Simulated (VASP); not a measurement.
A run of VASP 6.6.1 is set up as follows.

Contents of POSCAR:

```
RePt2
1.0
    0.0000000000      3.6077710551      3.6077710551
    3.6077710551      0.0000000000      3.6077710551
    3.6077710551      3.6077710551      0.0000000000
Re Pt
2 4
Direct
    0.5000000000      0.5000000000      0.5000000000
    0.7500000000      0.7500000000      0.7500000000
    0.1250000000      0.1250000000      0.1250000000
    0.6250000000      0.1250000000      0.1250000000
    0.1250000000      0.1250000000      0.6250000000
    0.1250000000      0.6250000000      0.1250000000
```

The input INCAR.step1:

```
PREC = Accurate
ENCUT = 520
ISMEAR = 0
SIGMA = 0.1
LREAL = False
LASPH = True
NELM = 100
NBANDS = 36
GGA = PE
ALGO = Normal
EDIFF = 1E-4
LWAVE = True
LCHARG = False
```

INCAR.step2

```
PREC = Accurate
ENCUT = 520
EDIFF = 1E-6
ISMEAR = 0
SIGMA = 0.1
LREAL = False
LASPH = True
NELM = 100
ALGO = Normal
ISIF = 2
LWAVE = False
LCHARG = False
METAGGA = R2SCAN
LMIXTAU = True
NBANDS = 36
ISTART = 1
```

The input KPOINTS:

```
regular mesh
0
Gamma
  10 10 10
```

Potentials or basis: VASP PAW PBE potentials, release 64 (Re, Pt).

Command:

```bash
$ cat potpaw_PBE.64/Re/POTCAR potpaw_PBE.64/Pt/POTCAR > POTCAR
$ cp INCAR.step1 INCAR
$ mpirun -np 1 vasp_std > vasp.out
$ cp INCAR.step2 INCAR
$ mpirun -np 1 vasp_std > vasp.out
```

Problem. Estimate the pressure.

Solution. 0.5 GPa.

Problem. Predict the band gap on the k mesh.

Solution. Zero (bands 27 and 28 overlap by 0.96 eV).

Caveat: the PAW data sets were made with another functional, which shifts forces and pressure a little; spin-orbit coupling is left out, which moves the levels of the heavy elements.

The r2SCAN single point behind this (6 atoms in its input) needed 35 min of wall time on one MPI rank of AMD EPYC 7571. The host was shared, so the time is rough.
